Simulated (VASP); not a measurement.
# LiNbO3 (R3c) in VASP: single point with r2SCAN

Aim: the single point of LiNbO3 with r2SCAN.

Program: VASP 6.6.1. These are calculated values, not measurements. Logs are shortened: lines on timing, memory, paths and dates and some standing lists are left out, and cuts for length are marked.

**1. The cell of the first run**

Symmetry: R3c, No. 161, trigonal system. The conventional cell has a = 5.137 Å, b = 5.137 Å, c = 13.887 Å, α = 90.00°, β = 90.00°, γ = 120.00°. Within 2.7 Å of Li (site symmetry 3) lie 6 O at 2.05 to 2.24 Å. Within 2.5 Å of Nb (site symmetry 3) lie 6 O at 1.88 to 2.14 Å. O (site symmetry 1) has 2 Nb at 1.88 to 2.14 Å and 2 Li at 2.05 to 2.24 Å within 2.5 Å.

**2. Single point, r2SCAN**

POSCAR

```
LiNbO3
1.0
    2.5683829137      1.4828565666      4.6290768685
   -2.5683829137      1.4828565666      4.6290768685
    0.0000000000     -2.9657131333      4.6290768685
Li Nb O
2 2 6
Direct
    0.7054527529      0.7054527529      0.7054527529
    0.2054527529      0.2054527529      0.2054527529
    0.9874349485      0.9874349485      0.9874349485
    0.4874349485      0.4874349485      0.4874349485
    0.8798616299      0.2680804294      0.6256190292
    0.6256190292      0.8798616299      0.2680804294
    0.2680804294      0.6256190292      0.8798616299
    0.7680804294      0.3798616299      0.1256190292
    0.3798616299      0.1256190292      0.7680804294
    0.1256190292      0.7680804294      0.3798616299
```

INCAR.step1

```
ALGO = Normal ; EDIFF = 1E-4
ENCUT = 520 ; GGA = PE
ISMEAR = 0 ; LASPH = T
LCHARG = F ; LREAL = F
LWAVE = T ; NBANDS = 45
NELM = 100 ; PREC = Accurate
SIGMA = 0.02
```

INCAR.step2

```
ALGO = Normal ; EDIFF = 1E-6
ENCUT = 520 ; ISIF = 2
ISMEAR = 0 ; ISTART = 1
LASPH = T ; LCHARG = T
LELF = T ; LMIXTAU = T
LREAL = F ; LVHAR = T
LWAVE = F ; METAGGA = R2SCAN
NBANDS = 45 ; NELM = 100
PREC = Accurate ; SIGMA = 0.02
```

KPOINTS

```
k-points
0
Gamma
  9 9 9
```

Potentials or basis: VASP PAW PBE potentials, release 64 (Li_sv, Nb_sv, O).

On the command line:

```
cat potpaw_PBE.64/Li_sv/POTCAR potpaw_PBE.64/Nb_sv/POTCAR potpaw_PBE.64/O/POTCAR > POTCAR
cp INCAR.step1 INCAR
mpirun -np 1 vasp_std > vasp.out
cp INCAR.step2 INCAR
mpirun -np 1 vasp_std > vasp.out
```

OUTCAR:

```text
EDIFF = 1E-6
   ENCUT = 520
   ISIF = 2
   ISMEAR = 0
   ISTART = 1
   LASPH = T
   LREAL = F
   METAGGA = R2SCAN
   NELM = 100
   PREC = Accurate

 ion  position               nearest neighbor table
   1  0.705  0.705  0.705-   9 2.05  10 2.05   8 2.05   5 2.24   7 2.24   6 2.24
   2  0.205  0.205  0.205-   6 2.05   7 2.05   5 2.05   8 2.24  10 2.24   9 2.24
   3  0.987  0.987  0.987-   7 1.88   6 1.88   5 1.88   8 2.14   9 2.14  10 2.14
   4  0.487  0.487  0.487-  10 1.88   9 1.88   8 1.88   5 2.14   6 2.14   7 2.14
   5  0.880  0.268  0.626-   3 1.88   2 2.05   4 2.14   1 2.24
   6  0.626  0.880  0.268-   3 1.88   2 2.05   4 2.14   1 2.24
   7  0.268  0.626  0.880-   3 1.88   2 2.05   4 2.14   1 2.24
   8  0.768  0.380  0.126-   4 1.88   1 2.05   3 2.14   2 2.24
   9  0.380  0.126  0.768-   4 1.88   1 2.05   3 2.14   2 2.24
  10  0.126  0.768  0.380-   4 1.88   1 2.05   3 2.14   2 2.24

  LATTYP: Found a trigonal (rhomboedric) cell.
 ALAT       =     5.4976183064
 COS(alpha) =     0.5634837939

  Lattice vectors:

 A1 = (   2.5683829137,   1.4828565666,   4.6290768685)
 A2 = (  -2.5683829137,   1.4828565666,   4.6290768685)
 A3 = (   0.0000000000,  -2.9657131333,   4.6290768685)

Analysis of symmetry for initial positions (statically):
=====================================================================
 Subroutine PRICEL returns:
 Original cell was already a primitive cell.

 Routine SETGRP: Setting up the symmetry group for a
 trigonal (rhombohedral) supercell.

 Subroutine GETGRP returns: Found  6 space group operations
 (whereof  3 operations were pure point group operations)
 out of a pool of 12 trial point group operations.

The static configuration has the point symmetry C_3 .
 The point group associated with its full space group is C_3v.

Analysis of symmetry for dynamics (positions and initial velocities):
=====================================================================
 Subroutine PRICEL returns:
 Original cell was already a primitive cell.

 Routine SETGRP: Setting up the symmetry group for a
 trigonal (rhombohedral) supercell.

 Subroutine GETGRP returns: Found  6 space group operations
 (whereof  3 operations were pure point group operations)
 out of a pool of 12 trial point group operations.

The dynamic configuration has the point symmetry C_3 .
 The point group associated with its full space group is C_3v.

 Subroutine INISYM returns: Found  6 space group operations
 (whereof  3 operations are pure point group operations),
 and found     1 'primitive' translations

----------------------------------------------------------------------------------------

                                     Primitive cell

  volume of cell :     105.7802

  direct lattice vectors                    reciprocal lattice vectors
     2.568382914  1.482856567  4.629076869     0.194675022  0.112395676  0.072008598
    -2.568382914  1.482856567  4.629076869    -0.194675022  0.112395676  0.072008598
     0.000000000 -2.965713133  4.629076869     0.000000000 -0.224791353  0.072008598

  length of vectors
     5.497618306  5.497618306  5.497618306     0.236043196  0.236043196  0.236043196

  position of ions in fractional coordinates (direct lattice)
     0.705452753  0.705452753  0.705452753
     0.205452753  0.205452753  0.205452753
     0.987434949  0.987434949  0.987434949
     0.487434949  0.487434949  0.487434949
     0.879861630  0.268080429  0.625619029
     0.625619029  0.879861630  0.268080429
     0.268080429  0.625619029  0.879861630
     0.768080429  0.379861630  0.125619029
     0.379861630  0.125619029  0.768080429
     0.125619029  0.768080429  0.379861630

  ion indices of the primitive-cell ions
   primitive index   ion index
                 1           1
                 2           2
                 3           3
                 4           4
                 5           5
                 6           6
                 7           7
                 8           8
                 9           9
                10          10

----------------------------------------------------------------------------------------

 KPOINTS: k-points

Automatic generation of k-mesh.
 Grid dimensions read from file:
 generate k-points for:    9    9    9

 Generating k-lattice:

  Cartesian coordinates                     Fractional coordinates (reciprocal lattice)
     0.021630558  0.012488408  0.008000955     0.111111111 -0.000000000  0.000000000
    -0.021630558  0.012488408  0.008000955    -0.000000000  0.111111111  0.000000000
     0.000000000 -0.024976817  0.008000955     0.000000000  0.000000000  0.111111111

  Length of vectors
     0.026227022  0.026227022  0.026227022

  Shift w.r.t. Gamma in fractional coordinates (k-lattice)
     0.000000000  0.000000000  0.000000000

 Subroutine IBZKPT returns following result:
 ===========================================

 Found     85 irreducible k-points:

 Following reciprocal coordinates:
            Coordinates               Weight
  0.000000  0.000000  0.000000      1.000000
  0.111111  0.000000  0.000000      6.000000
  0.222222  0.000000  0.000000      6.000000
  0.333333  0.000000  0.000000      6.000000
  0.444444  0.000000  0.000000      6.000000
  0.111111  0.111111  0.000000      6.000000
[... 16 lines left out ...]
 -0.333333  0.333333  0.000000      6.000000
  0.444444  0.444444  0.000000      6.000000
 [... further k-points ...]
   k-points           NKPTS =     85   k-points in BZ     NKDIM =     85   number of bands    NBANDS=     45
   number of dos      NEDOS =    301   number of ions     NIONS =     10
   total plane-waves  NPLWV =  74088
   dimension x,y,z NGX =    42 NGY =   42 NGZ =   42
   dimension x,y,z NGXF=    84 NGYF=   84 NGZF=   84
   ions per type =               2   2   6
   NGX,Y,Z   is equivalent  to a cutoff of  12.70, 12.70, 12.70 a.u.
   NGXF,Y,Z  is equivalent  to a cutoff of  25.40, 25.40, 25.40 a.u.
 SYSTEM =  unknown system
   PREC   = accura    normal or accurate (medium, high low for compatibility)
   ISTART =      1    job   : 0-new  1-cont  2-samecut
   ICHARG =      0    charge: 1-file 2-atom 10-const
   ISPIN  =      1    spin polarized calculation?
   LNONCOLLINEAR =      F non collinear calculations
   LSORBIT =      F    spin-orbit coupling
   LASPH  =      T    aspherical Exc in radial PAW
   ENCUT  =  520.0 eV  38.22 Ry    6.18 a.u.  10.22 10.22 10.22*2*pi/ulx,y,z
   NELM   =    100;   NELMIN=  2; NELMDL=  0     # of ELM steps
   EDIFF  = 0.1E-05   stopping-criterion for ELM
   LREAL  =      F    real-space projection
   EDIFFG = 0.1E-04   stopping-criterion for IOM
   NSW    =      0    number of steps for IOM
   IBRION =     -1    ionic relax: 0-MD 1-quasi-New 2-CG
   NFREE  =      0    steps in history (QN), initial steepest desc. (CG)
   ISIF   =      2    stress and relaxation
   ISYM   =      2    0-nonsym 1-usesym 2-fastsym
   POTIM  = 0.5000    time-step for ionic-motion
   TEBEG  =    0.0;   TEEND  =   0.0 temperature during run
   PSTRESS=    0.0 pullay stress
   NELECT =      68.0000    total number of electrons
   NUPDOWN=      -1.0000    fix difference up-down
   EMIN   =  10.00;   EMAX   =-10.00  energy-range for DOS
   EFERMI =   0.00;   METHOD = LEGACY
   ISMEAR =     0;   SIGMA  =   0.02  broadening in eV -4-tet -1-fermi 0-gaus
   EFERMI_NEDOS =   21; number of points for ismear=-14 and -15
   IALGO  =     38    algorithm
   IMIX   =      4    mixing-type and parameters
     AMIX     =   0.40;   BMIX     =  1.00
     AMIX_MAG =   1.60;   BMIX_MAG =  1.00
  volume/ion in A,a.u.               =      10.58        71.38
  Fermi-wavevector in a.u.,A,eV,Ry     =   1.412894  2.669983 27.160899  1.996270
  Thomas-Fermi vector in A             =   2.534596
   LORBIT       =      0    0 simple, 1 ext, 2 COOP (PROOUT), +10 PAW based schemes
   METAGGA = R2SCAN    functional components
   LHFCALC =     F    Hartree Fock is set to
   AEXX    =    0.0000 exact exchange contribution
   IVDW    =     0    specifies the selected vdW correction
   LEPSILON=     F    determine dielectric tensor
   LRPA    =     F    only Hartree local field effects (RPA)
 non-spin polarized calculation
 Gauss-broadening in eV      SIGMA  =   0.02
  energy-cutoff  :      520.00
  volume of cell :      105.78
 maximum number of plane-waves:      2875
 NGX is ok and might be reduce to    42

 number of electron      68.0000000 magnetization

 Free energy of the ion-electron system (eV)
  ---------------------------------------------------
  ext. energy  EPLUGINS =         0.00000000
  ---------------------------------------------------
  free energy    TOTEN  =      -118.64560062 eV

  energy without entropy =     -118.64560062  energy(sigma->0) =     -118.64560062

 E-fermi :   3.4428     XC(G=0): -11.5107

 val. band max:        3.1971619180   @ k =   0.1111   0.1111   0.1111
 cond. band min:       7.2033544145   @ k =  -0.4444   0.3333  -0.0000
 fundamental gap:      4.0061924965
 Fermi energy:         3.4428170968

 k-point     1 :       0.0000    0.0000    0.0000
  band No.  band energies     occupation
      1     -52.6701      2.00000
      2     -52.6531      2.00000
      3     -40.6077      2.00000
      4     -40.6051      2.00000
      5     -28.2596      2.00000
      6     -28.2596      2.00000
[... 37 lines left out ...]
     44      13.7039      0.00000
     45      13.7039      0.00000

 k-point     2 :       0.1111    0.0000    0.0000
  band No.  band energies     occupation
      1     -52.6696      2.00000
      2     -52.6536      2.00000
      3     -40.6077      2.00000
      4     -40.6052      2.00000
      5     -28.2553      2.00000
      6     -28.2545      2.00000
[... 37 lines left out ...]
     44      13.6585      0.00000
     45      13.6823      0.00000

 k-point     3 :       0.2222    0.0000    0.0000
  band No.  band energies     occupation
      1     -52.6681      2.00000
      2     -52.6551      2.00000
      3     -40.6075      2.00000
      4     -40.6054      2.00000
      5     -28.2425      2.00000
      6     -28.2399      2.00000
[... 37 lines left out ...]
     44      13.5439      0.00000
     45      13.5982      0.00000

 k-point     4 :       0.3333    0.0000    0.0000
  band No.  band energies     occupation
      1     -52.6658      2.00000
      2     -52.6573      2.00000
      3     -40.6072      2.00000
      4     -40.6058      2.00000
      5     -28.2216      2.00000
      6     -28.2171      2.00000
[... 901 lines left out ...]
     44      13.5269      0.00000
     45      14.2882      0.00000

 k-point    23 :      -0.3333    0.3333    0.0000
  band No.  band energies     occupation
      1     -52.6616      2.00000
      2     -52.6616      2.00000
      3     -40.6065      2.00000
      4     -40.6065      2.00000
      5     -28.2586      2.00000
      6     -28.2282      2.00000
[... 37 lines left out ...]
     44      13.2609      0.00000
     45      14.2522      0.00000

 k-point    24 :       0.4444    0.4444    0.0000
  band No.  band energies     occupation
      1     -52.6646      2.00000
      2     -52.6586      2.00000
      3     -40.6070      2.00000
      4     -40.6060      2.00000
      5     -28.2711      2.00000
      6     -28.2563      2.00000
[... 37 lines left out ...]
     44      13.7458      0.00000
     45      14.1684      0.00000

 [... further k-points ...]

------------------------ aborting loop because EDIFF is reached ----------------------------------------

  FORCE on cell =-STRESS in cart. coord.  units (eV):
  Direction    XX          YY          ZZ          XY          YZ          ZX
  --------------------------------------------------------------------------------------
  -------------------------------------------------------------------------------------
  Total       -0.0902175     -0.0902175     -0.1178905      0.0000000      0.0000000      0.0000000
  in kB       -1.3664603     -1.3664603     -1.7856031      0.0000000      0.0000000      0.0000000
  external PRESSURE =      -1.5061745 kB  Pullay stress =       0.0000000 kB

 VOLUME and BASIS-vectors are now :
 -----------------------------------------------------------------------------
  energy-cutoff  :      520.00
  volume of cell :      105.78
      direct lattice vectors                 reciprocal lattice vectors
     2.568382914  1.482856567  4.629076869     0.194675022  0.112395676  0.072008598
    -2.568382914  1.482856567  4.629076869    -0.194675022  0.112395676  0.072008598
     0.000000000 -2.965713133  4.629076869     0.000000000 -0.224791353  0.072008598

 POSITION                                       TOTAL-FORCE (eV/Angst)
 -----------------------------------------------------------------------------------
      0.00000     -0.00000      9.79679        -0.000000      0.000000     -0.035944
      0.00000     -0.00000      2.85317        -0.000000      0.000000     -0.035944
      0.00000     -0.00000     13.71274        -0.000000     -0.000000      0.055789
      0.00000     -0.00000      6.76912        -0.000000     -0.000000      0.055789
      1.57129     -0.15317      8.20995        -0.014726      0.019018     -0.006615
     -0.65299      1.43736      8.20995        -0.009107     -0.022262     -0.006615
     -0.91830     -1.28419      8.20995         0.023833      0.003244     -0.006615
      0.99709      1.32968      5.89541         0.014726      0.019018     -0.006615
      0.65299     -1.52835      5.89541         0.009107     -0.022262     -0.006615
     -1.65009      0.19867      5.89541        -0.023833      0.003244     -0.006615
 -----------------------------------------------------------------------------------
    total drift:                                0.000000      0.000001     -0.052429

  FREE ENERGIE OF THE ION-ELECTRON SYSTEM (eV)
  ---------------------------------------------------
  free  energy   TOTEN  =      -118.6456006195 eV

  energy  without entropy=     -118.6456006195  energy(sigma->0) =     -118.64560062
```

Run time: 18 min. Hardware: 1 thread of Intel Xeon 6975P-C (Granite Rapids), shared host; peak memory 0.49 GiB.

What came out:

```yaml
Free_energy: -118.6456 eV
Largest_force: 0.056 eV/Å
Band_gap_on_the_k_mesh: 4.01 eV (least direct gap 4.08 eV)
```

Forces on the atoms (eV/Å):
```
Li   0.000  0.000 -0.036
Li   0.000  0.000 -0.036
Nb   0.000  0.000  0.056
Nb   0.000  0.000  0.056
O   -0.015  0.019 -0.007
O   -0.009 -0.022 -0.007
O    0.024  0.003 -0.007
O    0.015  0.019 -0.007
O    0.009 -0.022 -0.007
O   -0.024  0.003 -0.007
```

Caveat: the cutoff is under 1.25 times the usual one of these potentials, so pressure, stress and relaxed cells hold a basis-set (Pulay) error; the PAW data sets were made with another functional, which shifts forces and pressure a little. A k mesh can miss the band edges.
